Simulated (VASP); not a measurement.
# W3N4 (Pm-3m) in VASP: relaxation of cell and atoms with PBE

Aim: the relaxation of cell and atoms of W3N4 with PBE.

Program: VASP 6.6.1. These are calculated values, not measurements. Logs are shortened: lines on timing, memory, paths and dates and some standing lists are left out, and cuts for length are marked.

## 1. The cell of the first run

It takes space group Pm-3m (No. 221, cubic). Conventional cell: a = 4.122 Å, b = 4.122 Å, c = 4.122 Å, α = 90.00°, β = 90.00°, γ = 90.00°. W (site symmetry 4/mmm) has 6 N at 2.06 Å within 2.7 Å. N (site symmetry m-3m) has 6 W at 2.06 Å within 2.7 Å. N (site symmetry 4/mmm) has 4 W at 2.06 Å within 2.7 Å.

## 2. Relaxation of cell and atoms, PBE

INCAR

```
PREC = Accurate ; ENCUT = 600
EDIFF = 1E-6 ; ISMEAR = -1
SIGMA = 0.05 ; LREAL = False
LASPH = True ; NELM = 80
ALGO = Normal ; ISIF = 3
LWAVE = False ; LCHARG = False
GGA = PE ; IBRION = 2
NSW = 80 ; EDIFFG = -0.02
```

KPOINTS

```
Automatic mesh
0
Gamma
  6 6 6
```

POSCAR

```
W3N4
1.0
    4.1220000000      0.0000000000      0.0000000000
    0.0000000000      4.1220000000      0.0000000000
    0.0000000000      0.0000000000      4.1220000000
W N
3 4
Direct
    0.5000000000      0.5000000000      0.0000000000
    0.0000000000      0.5000000000      0.5000000000
    0.5000000000      0.0000000000      0.5000000000
    0.5000000000      0.5000000000      0.5000000000
    0.5000000000      0.0000000000      0.0000000000
    0.0000000000      0.5000000000      0.0000000000
    0.0000000000      0.0000000000      0.5000000000
```

Potentials or basis: VASP PAW PBE potentials, release 64 (W_sv, N).

Started as:

```bash
cat potpaw_PBE.64/W_sv/POTCAR potpaw_PBE.64/N/POTCAR > POTCAR
mpirun -np 1 vasp_std > vasp.out
```

OUTCAR:

```text
PREC = Accurate
   ENCUT = 600
   EDIFF = 1E-6
   ISMEAR = -1
   LREAL = False
   LASPH = True
   NELM = 80
   ISIF = 3
   GGA = PE
   IBRION = 2
   NSW = 80
   EDIFFG = -0.02

 ion  position               nearest neighbor table
   1  0.500  0.500  0.000-   4 2.06   5 2.06   6 2.06   4 2.06   5 2.06   6 2.06   3 2.91   3 2.91
                             3 2.91   2 2.91   3 2.91   2 2.91   2 2.91   2 2.91
   2  0.000  0.500  0.500-   4 2.06   6 2.06   7 2.06   6 2.06   7 2.06   4 2.06   3 2.91   3 2.91
                             1 2.91   1 2.91   3 2.91   1 2.91   1 2.91   3 2.91
   3  0.500  0.000  0.500-   4 2.06   5 2.06   7 2.06   5 2.06   4 2.06   7 2.06   2 2.91   1 2.91
                             2 2.91   1 2.91   1 2.91   2 2.91   1 2.91   2 2.91
   4  0.500  0.500  0.500-   1 2.06   2 2.06   3 2.06   1 2.06   3 2.06   2 2.06
   5  0.500  0.000  0.000-   1 2.06   3 2.06   3 2.06   1 2.06
   6  0.000  0.500  0.000-   1 2.06   2 2.06   2 2.06   1 2.06
   7  0.000  0.000  0.500-   2 2.06   3 2.06   2 2.06   3 2.06

  LATTYP: Found a simple cubic cell.
 ALAT       =     4.1220000000

  Lattice vectors:

 A1 = (   4.1220000000,   0.0000000000,   0.0000000000)
 A2 = (   0.0000000000,   4.1220000000,   0.0000000000)
 A3 = (   0.0000000000,   0.0000000000,   4.1220000000)

Analysis of symmetry for initial positions (statically):
=====================================================================
 Subroutine PRICEL returns:
 Original cell was already a primitive cell.

 Routine SETGRP: Setting up the symmetry group for a
 simple cubic supercell.

 Subroutine GETGRP returns: Found 48 space group operations
 (whereof 48 operations were pure point group operations)
 out of a pool of 48 trial point group operations.

The static configuration has the point symmetry O_h .

Analysis of symmetry for dynamics (positions and initial velocities):
=====================================================================
 Subroutine PRICEL returns:
 Original cell was already a primitive cell.

 Routine SETGRP: Setting up the symmetry group for a
 simple cubic supercell.

 Subroutine GETGRP returns: Found 48 space group operations
 (whereof 48 operations were pure point group operations)
 out of a pool of 48 trial point group operations.

The dynamic configuration has the point symmetry O_h .

 Subroutine INISYM returns: Found 48 space group operations
 (whereof 48 operations are pure point group operations),
 and found     1 'primitive' translations

----------------------------------------------------------------------------------------

                                     Primitive cell

  volume of cell :      70.0364

  direct lattice vectors                    reciprocal lattice vectors
     4.122000000  0.000000000  0.000000000     0.242600679  0.000000000  0.000000000
     0.000000000  4.122000000  0.000000000     0.000000000  0.242600679  0.000000000
[... 104 lines left out ...]
   EFERMI =   0.00;   METHOD = LEGACY
   ISMEAR =    -1;   SIGMA  =   0.05  broadening in eV -4-tet -1-fermi 0-gaus
   EFERMI_NEDOS =   21; number of points for ismear=-14 and -15
   IALGO  =     38    algorithm
   IMIX   =      4    mixing-type and parameters
     AMIX     =   0.40;   BMIX     =  1.00
     AMIX_MAG =   1.60;   BMIX_MAG =  1.00
  volume/ion in A,a.u.               =      10.01        67.52
  Fermi-wavevector in a.u.,A,eV,Ry     =   1.571921  2.970500 33.619124  2.470936
  Thomas-Fermi vector in A             =   2.673433
   LORBIT       =      0    0 simple, 1 ext, 2 COOP (PROOUT), +10 PAW based schemes
   GGA     = PE    functional components
   LHFCALC =     F    Hartree Fock is set to
   AEXX    =    0.0000 exact exchange contribution
   IVDW    =     0    specifies the selected vdW correction
   LEPSILON=     F    determine dielectric tensor
   LRPA    =     F    only Hartree local field effects (RPA)
 conjugate gradient relaxation of ions
 non-spin polarized calculation
  energy-cutoff  :      600.00
  volume of cell :       70.04
 maximum number of plane-waves:      2360
 NGX is ok and might be reduce to    36
   NGX = 17   NGY = 17   NGZ = 17

--------------------------------------- Ionic step        1  -------------------------------------------

 number of electron      62.0000002 magnetization

 Free energy of the ion-electron system (eV)
  ---------------------------------------------------
  ext. energy  EPLUGINS =         0.00000000
  ---------------------------------------------------
  free energy    TOTEN  =       -72.05816047 eV

  energy without entropy =      -72.00426311  energy(sigma->0) =      -72.03121179

------------------------ aborting loop because EDIFF is reached ----------------------------------------

  FORCE on cell =-STRESS in cart. coord.  units (eV):
  Direction    XX          YY          ZZ          XY          YZ          ZX
  --------------------------------------------------------------------------------------
  -------------------------------------------------------------------------------------
  Total       12.8266631     12.8266631     12.8266631      0.0000000      0.0000000     -0.0000000
  in kB      293.4271581    293.4271581    293.4271581      0.0000000      0.0000000     -0.0000000
  external PRESSURE =     293.4271581 kB  Pullay stress =       0.0000000 kB
[... 28 lines left out ...]
--------------------------------------- Ionic step        2  -------------------------------------------

 number of electron      62.0000002 magnetization

 E-fermi :   8.0001     XC(G=0): -11.9822

 val. band max:        7.9928776589   @ k =   0.5000   0.3333   0.0000
 cond. band min:       8.0019086843   @ k =   0.5000   0.1667   0.1667
 fundamental gap:      0.0090310253
 Fermi energy:         8.0001320655

 k-point     1 :       0.0000    0.0000    0.0000
  band No.  band energies     occupation
      1     -67.8591      2.00000
      2     -67.8341      2.00000
      3     -67.8341      2.00000
      4     -32.1558      2.00000
      5     -32.1558      2.00000
      6     -32.1558      2.00000
[... 870 lines left out ...]
--------------------------------------- Ionic step        4  -------------------------------------------

 number of electron      62.0000013 magnetization

 Free energy of the ion-electron system (eV)
  ---------------------------------------------------
  ext. energy  EPLUGINS =         0.00000000
  ---------------------------------------------------
  free energy    TOTEN  =       -72.50802835 eV

  energy without entropy =      -72.45086314  energy(sigma->0) =      -72.47944575

 E-fermi :  10.5382     XC(G=0): -12.9676

 val. band max:       10.5140927072   @ k =   0.5000   0.1667   0.0000
 cond. band min:      10.5459252582   @ k =   0.5000   0.1667   0.1667
 fundamental gap:      0.0318325510
 Fermi energy:        10.5381572323

 k-point     1 :       0.0000    0.0000    0.0000
  band No.  band energies     occupation
      1     -65.2672      2.00000
      2     -65.2048      2.00000
      3     -65.2048      2.00000
      4     -29.8473      2.00000
      5     -29.8473      2.00000
      6     -29.8473      2.00000
[... 823 lines left out ...]
  FREE ENERGIE OF THE ION-ELECTRON SYSTEM (eV)
  ---------------------------------------------------
  free  energy   TOTEN  =       -72.5080283525 eV

  energy  without entropy=      -72.4508631421  energy(sigma->0) =      -72.47944575

 reached required accuracy - stopping structural energy minimisation
```

CONTCAR:

```text
W3N4
   1.00000000000000
     4.2233517053291445    0.0000000000000000   -0.0000000000000000
     0.0000000000000000    4.2233517053291445   -0.0000000000000000
     0.0000000000000000    0.0000000000000000    4.2233517053291445
  W               N
     3     4
Direct
     0.5000000000000000    0.5000000000000000    0.0000000000000000
     0.0000000000000000    0.5000000000000000    0.5000000000000000
     0.5000000000000000    0.0000000000000000    0.5000000000000000
     0.5000000000000000    0.5000000000000000    0.5000000000000000
     0.5000000000000000    0.0000000000000000    0.0000000000000000
     0.0000000000000000    0.5000000000000000    0.0000000000000000
     0.0000000000000000    0.0000000000000000    0.5000000000000000

  0.00000000E+00  0.00000000E+00  0.00000000E+00
  0.00000000E+00  0.00000000E+00  0.00000000E+00
  0.00000000E+00  0.00000000E+00  0.00000000E+00
  0.00000000E+00  0.00000000E+00  0.00000000E+00
  0.00000000E+00  0.00000000E+00  0.00000000E+00
  0.00000000E+00  0.00000000E+00  0.00000000E+00
  0.00000000E+00  0.00000000E+00  0.00000000E+00
```

Wall time 5.3 min (1 thread of Intel Xeon 8259CL, shared host); peak memory 0.24 GiB.

Results:

| Quantity | Value |
| --- | --- |
| Free energy | -72.5080 eV |
| Relaxed volume | 10.76 Å³/atom |
| Relaxed cell | a = 4.223 Å, b = 4.223 Å, c = 4.223 Å, α = 90.00°, β = 90.00°, γ = 90.00° |
| Space group after relaxing (to 0.1 Å) | Pm-3m (No. 221) |
| Energy gained by relaxing | 64.3 meV/atom |
| Ionic steps | 4 |
| Pressure after relaxing | -0.2 GPa |
| Band gap on the k mesh | zero (bands 31 and 32 overlap by 2.44 eV) |

The path:
| step | energy change (eV) | largest force (eV/Å) | pressure (GPa) | volume (Å³) |
| --- | --- | --- | --- | --- |
| 1 | 0.0000 | 0.0000 | 29.34 | 70.04 |
| 2 | 1.8501 | 0.0000 | -41.47 | 90.30 |
| 3 | -0.4478 | 0.0000 | -1.70 | 75.67 |
| 4 | -0.4499 | 0.0000 | -0.20 | 75.33 |

Final structure:
```
W N
1.0
     4.22335    0.00000    0.00000
     0.00000    4.22335    0.00000
     0.00000    0.00000    4.22335
W N
3 4
Cartesian
  2.1117 2.1117 0.0000
  0.0000 2.1117 2.1117
  2.1117 0.0000 2.1117
  2.1117 2.1117 2.1117
  2.1117 0.0000 0.0000
  0.0000 2.1117 0.0000
  0.0000 0.0000 2.1117
```

Levels at points of the mesh, in eV from the Fermi level:
| k point | band 27 | band 28 | band 29 | band 30 | band 31 | band 32 | band 33 | band 34 | band 35 | band 36 |
| --- | --- | --- | --- | --- | --- | --- | --- | --- | --- | --- |
| (0.00, 0.00, 0.00) | -3.42 | -3.42 | -2.06 | -2.06 | -2.06 | -0.81 | -0.81 | -0.81 | -0.31 | -0.31 |
| (0.50, 0.00, 0.00) | -3.58 | -3.58 | -3.25 | -1.59 | -0.03 | -0.03 | -0.03 | 0.19 | 0.19 | 1.92 |
| (0.50, 0.50, 0.00) | -5.47 | -1.46 | -0.54 | 0.30 | 0.33 | 0.48 | 0.48 | 1.18 | 1.18 | 2.11 |
| (0.50, 0.50, 0.50) | -2.75 | -2.75 | 1.05 | 1.05 | 1.05 | 1.57 | 1.57 | 1.57 | 2.49 | 2.49 |

Caveat: spin-orbit coupling is left out, which moves the levels of the heavy elements. Zero-point motion and thermal expansion aren't in these numbers.
